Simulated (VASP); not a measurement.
# WC (P1) in VASP: relaxation of cell and atoms with PBE

Aim: the relaxation of cell and atoms of WC with PBE.

All numbers are computed with VASP 6.6.1; they aren't measurements. Logs are shortened: lines on timing, memory, paths and dates and some standing lists are left out, and cuts for length are marked.

## Step 1: The cell of the first run

The typed cell holds 4 atoms: a = 3.235 Å, b = 3.236 Å, c = 5.755 Å, α = 74.29°, β = 72.91°, γ = 61.14°.

## Step 2: Relaxation of cell and atoms, PBE

INCAR reads:

```
PREC = Accurate
ENCUT = 600
EDIFF = 1E-6
ISMEAR = 0
SIGMA = 0.2
LREAL = F
LASPH = T
NELM = 80
ALGO = Normal
ISIF = 3
LWAVE = F
LCHARG = F
GGA = PE
IBRION = 2
NSW = 80
EDIFFG = -0.025
```

KPOINTS reads:

```
Automatic mesh
0
Gamma
  8 8 8
```

POSCAR reads:

```
WC
1.0
   -0.0421324213      2.2901811108      2.2842989842
    2.3078318780      2.2675993540     -0.0195506645
   -2.4234995862      4.6704170807     -2.3322214221
W C
2 2
Direct
   -0.0386859461      0.0138390355      1.0161290086
    0.5263357078      0.5134263860      0.4684061958
    0.3808727660      0.3646363141      0.9009047943
    0.8814774723      0.8580982644      0.3645600012
```

Potentials or basis: VASP PAW PBE potentials, release 64 (W_sv, C).

Launch:

```bash
$ cat potpaw_PBE.64/W_sv/POTCAR potpaw_PBE.64/C/POTCAR > POTCAR
$ mpirun -np 1 vasp_std > vasp.out
```

OUTCAR:

```text
PREC = Accurate
   ENCUT = 600
   EDIFF = 1E-6
   ISMEAR = 0
   LREAL = F
   LASPH = T
   NELM = 80
   ISIF = 3
   GGA = PE
   IBRION = 2
   NSW = 80
   EDIFFG = -0.025

 ion  position               nearest neighbor table
   1  0.961  0.014  0.016-   3 1.88   4 1.90   3 2.03   3 2.04   2 3.02   2 3.05   2 3.22   2 3.49

   2  0.526  0.513  0.468-   4 1.84   4 2.02   4 2.03   3 2.35   1 3.02   1 3.05   1 3.22   1 3.49

   3  0.381  0.365  0.901-   1 1.88   1 2.03   1 2.04   2 2.35
   4  0.881  0.858  0.365-   2 1.84   1 1.90   2 2.02   2 2.03

  Warning from LATTYP: Got some problem with cell dimensions!
  Tried to take original basis but could not verify dimensions!
  LATTYP: Found a triclinic cell.
 ALAT       =     3.2349229528
 B/A-ratio  =     1.0001791824
 C/A-ratio  =     1.7663182740
 COS(alpha) =     0.0004390822
 COS(beta)  =     0.2701795323
 COS(gamma) =     0.4826131050

  Lattice vectors:

 A1 = (   0.0421324213,  -2.2901811108,  -2.2842989842)
 A2 = (  -2.3078318780,  -2.2675993540,   0.0195506645)
 A3 = (  -2.3813671649,   2.3802359699,  -4.6165204063)

Analysis of symmetry for initial positions (statically):
=====================================================================
 Subroutine PRICEL returns:
 Original cell was already a primitive cell.

 Routine SETGRP: Setting up the symmetry group for a
 triclinic supercell.

 Subroutine GETGRP returns: Found  1 space group operations
 (whereof  1 operations were pure point group operations)
 out of a pool of  2 trial point group operations.

The static configuration has the point symmetry C_1 .

Analysis of symmetry for dynamics (positions and initial velocities):
=====================================================================
 Subroutine PRICEL returns:
 Original cell was already a primitive cell.

 Routine SETGRP: Setting up the symmetry group for a
 triclinic supercell.

 Subroutine GETGRP returns: Found  1 space group operations
 (whereof  1 operations were pure point group operations)
 out of a pool of  2 trial point group operations.

The dynamic configuration has the point symmetry C_1 .

 Subroutine INISYM returns: Found  1 space group operations
 (whereof  1 operations are pure point group operations),
 and found     1 'primitive' translations

----------------------------------------------------------------------------------------

                                     Primitive cell

  volume of cell :      49.8289

  direct lattice vectors                    reciprocal lattice vectors
    -0.042132421  2.290181111  2.284298984    -0.104301552  0.108967957  0.326598739
     2.307831878  2.267599354 -0.019550664     0.321296094  0.113072075 -0.107437140
    -2.423499586  4.670417081 -2.332221422    -0.104851743  0.105781019 -0.107987331

  length of vectors
     3.234922953  3.235502594  5.755467202     0.359749309  0.357154327  0.183969496

  position of ions in fractional coordinates (direct lattice)
     0.961314054  0.013839035  0.016129009
     0.526335708  0.513426386  0.468406196
     0.380872766  0.364636314  0.900904794
     0.881477472  0.858098264  0.364560001

  ion indices of the primitive-cell ions
   primitive index   ion index
                 1           1
                 2           2
                 3           3
                 4           4

----------------------------------------------------------------------------------------

 KPOINTS: Automatic mesh

Automatic generation of k-mesh.
 Grid dimensions read from file:
 generate k-points for:    8    8    8

 Generating k-lattice:

  Cartesian coordinates                     Fractional coordinates (reciprocal lattice)
    -0.013037694  0.013620995  0.040824842     0.125000000 -0.000000000 -0.000000000
     0.040162012  0.014134009 -0.013429642     0.000000000  0.125000000  0.000000000
    -0.013106468  0.013222627 -0.013498416    -0.000000000 -0.000000000  0.125000000

  Length of vectors
     0.044968664  0.044644291  0.022996187

  Shift w.r.t. Gamma in fractional coordinates (k-lattice)
     0.000000000  0.000000000  0.000000000

 Subroutine IBZKPT returns following result:
 ===========================================

 Found    260 irreducible k-points:

 Following reciprocal coordinates:
            Coordinates               Weight
  0.000000  0.000000  0.000000      1.000000
  0.125000  0.000000 -0.000000      2.000000
  0.250000  0.000000 -0.000000      2.000000
  0.375000 -0.000000  0.000000      2.000000
  0.500000  0.000000 -0.000000      1.000000
  0.000000  0.125000  0.000000      2.000000
[... 16 lines left out ...]
  0.125000  0.375000  0.000000      2.000000
  0.250000  0.375000 -0.000000      2.000000
 [... further k-points ...]
   k-points           NKPTS =    260   k-points in BZ     NKDIM =    260   number of bands    NBANDS=     22
   number of dos      NEDOS =    301   number of ions     NIONS =      4
   total plane-waves  NPLWV =  37632
   dimension x,y,z NGX =    28 NGY =   28 NGZ =   48
   dimension x,y,z NGXF=    56 NGYF=   56 NGZF=   96
   ions per type =               2   2
   NGX,Y,Z   is equivalent  to a cutoff of  14.39, 14.39, 13.86 a.u.
   NGXF,Y,Z  is equivalent  to a cutoff of  28.78, 28.77, 27.73 a.u.
 SYSTEM =  unknown system
   PREC   = accura    normal or accurate (medium, high low for compatibility)
   ISTART =      0    job   : 0-new  1-cont  2-samecut
   ICHARG =      2    charge: 1-file 2-atom 10-const
   ISPIN  =      1    spin polarized calculation?
   LNONCOLLINEAR =      F non collinear calculations
   LSORBIT =      F    spin-orbit coupling
   LASPH  =      T    aspherical Exc in radial PAW
   ENCUT  =  600.0 eV  44.10 Ry    6.64 a.u.   6.46  6.46 11.50*2*pi/ulx,y,z
   NELM   =     80;   NELMIN=  2; NELMDL= -5     # of ELM steps
   EDIFF  = 0.1E-05   stopping-criterion for ELM
   LREAL  =      F    real-space projection
   EDIFFG = -.3E-01   stopping-criterion for IOM
   NSW    =     80    number of steps for IOM
   IBRION =      2    ionic relax: 0-MD 1-quasi-New 2-CG
   NFREE  =      1    steps in history (QN), initial steepest desc. (CG)
   ISIF   =      3    stress and relaxation
   ISYM   =      2    0-nonsym 1-usesym 2-fastsym
   POTIM  = 0.5000    time-step for ionic-motion
   TEBEG  =    0.0;   TEEND  =   0.0 temperature during run
   PSTRESS=    0.0 pullay stress
   NELECT =      36.0000    total number of electrons
   NUPDOWN=      -1.0000    fix difference up-down
   EMIN   =  10.00;   EMAX   =-10.00  energy-range for DOS
   EFERMI =   0.00;   METHOD = LEGACY
   ISMEAR =     0;   SIGMA  =   0.20  broadening in eV -4-tet -1-fermi 0-gaus
   EFERMI_NEDOS =   21; number of points for ismear=-14 and -15
   IALGO  =     38    algorithm
   IMIX   =      4    mixing-type and parameters
     AMIX     =   0.40;   BMIX     =  1.00
     AMIX_MAG =   1.60;   BMIX_MAG =  1.00
  volume/ion in A,a.u.               =      12.46        84.07
  Fermi-wavevector in a.u.,A,eV,Ry     =   1.468978  2.775965 29.359945  2.157895
  Thomas-Fermi vector in A             =   2.584410
   LORBIT       =      0    0 simple, 1 ext, 2 COOP (PROOUT), +10 PAW based schemes
   GGA     = PE    functional components
   LHFCALC =     F    Hartree Fock is set to
   AEXX    =    0.0000 exact exchange contribution
   IVDW    =     0    specifies the selected vdW correction
   LEPSILON=     F    determine dielectric tensor
   LRPA    =     F    only Hartree local field effects (RPA)
 conjugate gradient relaxation of ions
 non-spin polarized calculation
 Gauss-broadening in eV      SIGMA  =   0.20
  energy-cutoff  :      600.00
  volume of cell :       49.83
 maximum number of plane-waves:      1684
 NGX is ok and might be reduce to    28

--------------------------------------- Ionic step        1  -------------------------------------------

 number of electron      36.0000000 magnetization

 Free energy of the ion-electron system (eV)
  ---------------------------------------------------
  ext. energy  EPLUGINS =         0.00000000
  ---------------------------------------------------
  free energy    TOTEN  =       -40.95112532 eV

  energy without entropy =      -40.90958005  energy(sigma->0) =      -40.93035269

------------------------ aborting loop because EDIFF is reached ----------------------------------------

  FORCE on cell =-STRESS in cart. coord.  units (eV):
  Direction    XX          YY          ZZ          XY          YZ          ZX
  --------------------------------------------------------------------------------------
  -------------------------------------------------------------------------------------
  Total        7.5695673      7.7588248      7.4520249      0.5430778      4.1663645      0.7416285
  in kB      243.3885457    249.4738463    239.6091366     17.4618852    133.9634568     23.8459988
  external PRESSURE =     244.1571762 kB  Pullay stress =       0.0000000 kB
[... 95 lines left out ...]
  FREE ENERGIE OF THE ION-ELECTRON SYSTEM (eV)
  ---------------------------------------------------
  free  energy   TOTEN  =       -41.8778161127 eV

  energy  without entropy=      -41.8274244407  energy(sigma->0) =      -41.85262028

[... ionic steps 4 to 22 ...]

--------------------------------------- Ionic step       23  -------------------------------------------

 number of electron      36.0000001 magnetization

------------------------ aborting loop because EDIFF is reached ----------------------------------------
[... 71 lines left out ...]
--------------------------------------- Ionic step       25  -------------------------------------------

 number of electron      36.0000001 magnetization

 Free energy of the ion-electron system (eV)
  ---------------------------------------------------
  ext. energy  EPLUGINS =         0.00000000
  ---------------------------------------------------
  free energy    TOTEN  =       -42.21533492 eV

  energy without entropy =      -42.16862570  energy(sigma->0) =      -42.19198031

 E-fermi :   8.8391     XC(G=0): -12.3101

 val. band max:        8.8328778558   @ k =   0.1250   0.1250   0.2500
 cond. band min:       8.8512248357   @ k =  -0.1250   0.0000   0.1250
 fundamental gap:      0.0183469799
 Fermi energy:         8.8390971198

 k-point     1 :       0.0000    0.0000    0.0000
  band No.  band energies     occupation
      1     -65.9084      2.00000
      2     -65.8956      2.00000
      3     -30.3359      2.00000
      4     -30.0782      2.00000
      5     -30.0773      2.00000
      6     -30.0462      2.00000
[... 589 lines left out ...]
     21      10.5186      0.00000
     22      11.9326      0.00000

 [... further k-points ...]

------------------------ aborting loop because EDIFF is reached ----------------------------------------

  FORCE on cell =-STRESS in cart. coord.  units (eV):
  Direction    XX          YY          ZZ          XY          YZ          ZX
  --------------------------------------------------------------------------------------
  -------------------------------------------------------------------------------------
  Total        0.0480383      0.0673065      0.0752492      0.0190525     -0.0191533      0.0166669
  in kB        1.4812950      2.0754431      2.3203632      0.5874988     -0.5906047      0.5139357
  external PRESSURE =       1.9590338 kB  Pullay stress =       0.0000000 kB
[... 19 lines left out ...]
  FREE ENERGIE OF THE ION-ELECTRON SYSTEM (eV)
  ---------------------------------------------------
  free  energy   TOTEN  =       -42.2153349165 eV

  energy  without entropy=      -42.1686256996  energy(sigma->0) =      -42.19198031

 reached required accuracy - stopping structural energy minimisation
```

It took 65 min on 1 thread of Intel Xeon 8259CL, shared host; peak memory 0.46 GiB.

What came out:

- Free energy: -42.2153 eV
- Relaxed volume: 12.99 Å³/atom
- Relaxed cell: a = 3.306 Å, b = 3.303 Å, c = 5.814 Å, α = 73.53°, β = 73.41°, γ = 60.04°
- Space group after relaxing (to 0.1 Å): F-43m (No. 216)
- Energy gained by relaxing: 316.1 meV/atom
- Ionic steps: 25
- Pressure after relaxing: 0.2 GPa
- Largest force after relaxing: 0.023 eV/Å
- Band gap on the k mesh: zero (bands 18 and 19 overlap by 1.09 eV)

Forces in eV/Å, atoms in the order of the input:
```
W   -0.002 -0.003 -0.011
W   -0.007  0.014 -0.008
C    0.010 -0.006  0.020
C   -0.001 -0.005 -0.001
```

The path:
```tsv
step	energy change (eV)	largest force (eV/Å)	pressure (GPa)	volume (Å³)
1	0.0000	5.3559	24.42	49.83
2	0.7478	1.0611	-31.51	64.67
3	-0.9267	1.8429	-10.97	55.00
4	-0.9379	1.9452	-8.91	54.54
5	-0.9391	2.0099	-7.73	54.28
6	-1.2268	0.5193	3.34	51.36
7	-1.2355	0.4957	1.30	51.75
8	-1.2354	0.4818	1.53	51.70
9	-1.2463	0.3654	-1.14	52.22
10	-1.2486	0.2109	-0.43	52.07
11	-1.2530	0.1973	0.29	51.93
12	-1.2531	0.2035	0.43	51.90
13	-1.2566	0.1477	-0.08	52.02
14	-1.2571	0.2481	-0.57	52.12
15	-1.2592	0.2123	-0.31	52.07
16	-1.2604	0.1788	0.25	51.95
17	-1.2605	0.1650	0.13	51.98
18	-1.2621	0.0927	-0.01	52.01
19	-1.2625	0.1271	-0.13	52.03
20	-1.2635	0.0673	0.01	52.00
21	-1.2636	0.0756	0.09	51.98
22	-1.2640	0.0318	-0.03	52.01
23	-1.2640	0.0414	-0.07	52.01
24	-1.2641	0.0310	0.05	51.99
25	-1.2642	0.0231	0.20	51.96
```

Final structure:
```cif
data_structure
_symmetry_space_group_name_H-M 'P 1'
_symmetry_Int_Tables_number 1
_cell_length_a 3.3062
_cell_length_b 3.3031
_cell_length_c 5.8142
_cell_angle_alpha 73.530
_cell_angle_beta 73.410
_cell_angle_gamma 60.045
_cell_volume 51.96
loop_
_atom_site_label
_atom_site_type_symbol
_atom_site_fract_x
_atom_site_fract_y
_atom_site_fract_z
_atom_site_occupancy
W1 W 0.99887 0.99954 0.00222 1
W2 W 0.49878 0.49947 0.50219 1
C1 C 0.37605 0.37550 0.87289 1
C2 C 0.87631 0.87549 0.37270 1
```

Levels at points of the mesh, in eV from the Fermi level:
```tsv
k point	band 14	band 15	band 16	band 17	band 18	band 19	band 20	band 21	band 22
(0.00, 0.00, 0.00)	-5.54	-4.83	-4.82	-0.03	-0.02	0.77	0.80	1.09	2.67
(0.50, 0.00, 0.00)	-4.42	-3.94	-3.93	-1.11	-1.10	1.04	1.05	1.34	1.34
(0.00, 0.50, 0.00)	-4.42	-3.94	-3.94	-1.09	-1.09	1.05	1.05	1.34	1.34
(0.50, 0.50, 0.00)	-4.91	-2.72	-2.65	-2.09	0.70	0.95	1.25	1.54	1.80
(0.00, 0.00, 0.50)	-5.09	-5.08	-5.08	-0.21	-0.20	-0.20	-0.20	3.88	3.89
(0.50, 0.00, 0.50)	-4.90	-2.72	-2.64	-2.09	0.68	0.95	1.24	1.54	1.80
(0.00, 0.50, 0.50)	-4.90	-2.72	-2.64	-2.09	0.70	0.94	1.25	1.54	1.79
(0.50, 0.50, 0.50)	-4.42	-3.95	-3.94	-1.09	-1.09	1.05	1.05	1.34	1.35
```

Caveat: spin-orbit coupling is left out, which moves the levels of the heavy elements.
